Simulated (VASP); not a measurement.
Runs of VASP 6.6.1 on PbF2. The structure is cubic, space group Fm-3m (No. 225). Conventional cell: a = 5.927 Å, b = 5.927 Å, c = 5.927 Å, α = 90.00°, β = 90.00°, γ = 90.00°. Pb (site symmetry m-3m) has 8 F at 2.57 Å within 3.4 Å. Within 3.4 Å of F (site symmetry -43m) lie 4 Pb at 2.57 Å and 6 F at 2.96 Å. 

```tsv
task	level	cell	k mesh	cutoff (eV)	grid for exact exchange (PRECFOCK)	share of exact exchange	gap on the mesh (eV)	pressure (GPa)
relaxation of cell and atoms	r2SCAN	relaxed to 2 GPa	8 × 8 × 8	660	-	-	4.92	2.0
single point	PBE-based global hybrid with 50 % exact exchange	as given	5 × 5 × 5	520	Normal	0.5	(b)	-0.9
relaxation of cell and atoms	r2SCAN	relaxed to 20 GPa	8 × 8 × 8	660	-	-	4.75	20.0
relaxation of cell and atoms	r2SCAN	relaxed to 10 GPa	8 × 8 × 8	660	-	-	(a)	9.9
relaxation of cell and atoms	r2SCAN	relaxed to 5 GPa	8 × 8 × 8	660	-	-	4.90	5.0
```

Alike in all rows: potentials or basis VASP PAW PBE potentials, release 64 (Pb_d, F); no spin polarisation; smearing fermi-dirac 0.05 eV.

Estimate the missing entries.

(a) 4.87; (b) 8.63.

Caveats: the PAW data sets were made with another functional, which shifts forces and pressure a little; spin-orbit coupling is left out, which moves the levels of the heavy elements; the cell is relaxed towards a set pressure, so the run minimises the enthalpy, not the energy (at least some runs); an odd mesh through Γ misses points on the zone boundary, where band edges can lie (at least some runs).

A k mesh can miss the band edges, and the runs leave out spin-orbit coupling on Pb.

Run times: 5 timed runs behind this (inputs of 3 atoms) took 17 to 37 min of wall time each (median 18 min), on one MPI rank of Intel Xeon Platinum 8488C (Sapphire Rapids) or virtual AMD Turin. Launch command: `mpirun -np 1 vasp_std > vasp.out`. The hosts were shared, so the times are rough.
